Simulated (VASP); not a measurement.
# Ga2AsP: single point with LDA

Crystal: Ga2AsP.

```
P As Ga
1.0
     3.91839    0.00000    0.00000
    -1.95919    3.39343    0.00000
     0.00000    0.00000    6.45881
P As Ga
1 1 2
Direct
  0.66667 0.33333 0.99987
  0.33333 0.66667 0.49884
  0.66667 0.33333 0.63292
  0.33333 0.66667 0.11837
```

```json
{"Program": "VASP 6.6.1", "Task": "single point", "Functional": "LDA", "Potentials or basis": "VASP PAW LDA potentials, release 64 (P, As, Ga_d)", "Cutoff": "500 eV", "k mesh": "6 × 6 × 2", "Occupations": "gaussian, width 0.01 eV", "Spin": "no spin polarisation", "Dipole correction": "no", "Further INCAR settings": "ALGO = Normal; EDIFF = 1e-06; NBANDS = 26"}
```

```
Pressure               : -2.5 GPa
Largest force          : 0.019 eV/Å
Band gap on the k mesh : 0.74 eV
```

Forces on the atoms (eV/Å):
```
P    0.000  0.000  0.019
As   0.000  0.000 -0.001
Ga   0.000  0.000 -0.004
Ga   0.000  0.000 -0.013
```

Stress tensor (GPa, compression positive):
```
-2.40  0.00  0.00
 0.00 -2.40  0.00
 0.00  0.00 -2.57
```

Levels at points of the mesh, in eV from the valence-band top:
```csv
k point,band 14,band 15,band 16,band 17,band 18,band 19,band 20,band 21,band 22,band 23
"(0.00, 0.00, 0.00)",-1.41,-1.41,-0.28,0.00,0.00,0.74,0.91,3.37,3.37,3.81
"(0.50, 0.00, 0.00)",-5.89,-4.28,-2.87,-2.57,-1.26,1.18,2.40,3.61,4.43,5.53
"(0.00, 0.00, 0.50)",-4.14,-1.10,-1.10,-0.48,-0.48,1.32,1.80,3.96,3.96,4.45
"(0.50, 0.00, 0.50)",-6.79,-2.43,-2.42,-2.17,-1.97,1.14,1.36,2.64,2.99,6.54
```

It used 23 s of CPU time on 1 thread of Intel Xeon 8481C (shared host).

Caveat: the k points lie up to 0.49 Å⁻¹ apart; semilocal functionals underestimate gaps, and a narrow one can read as zero. A k mesh can miss the band edges.
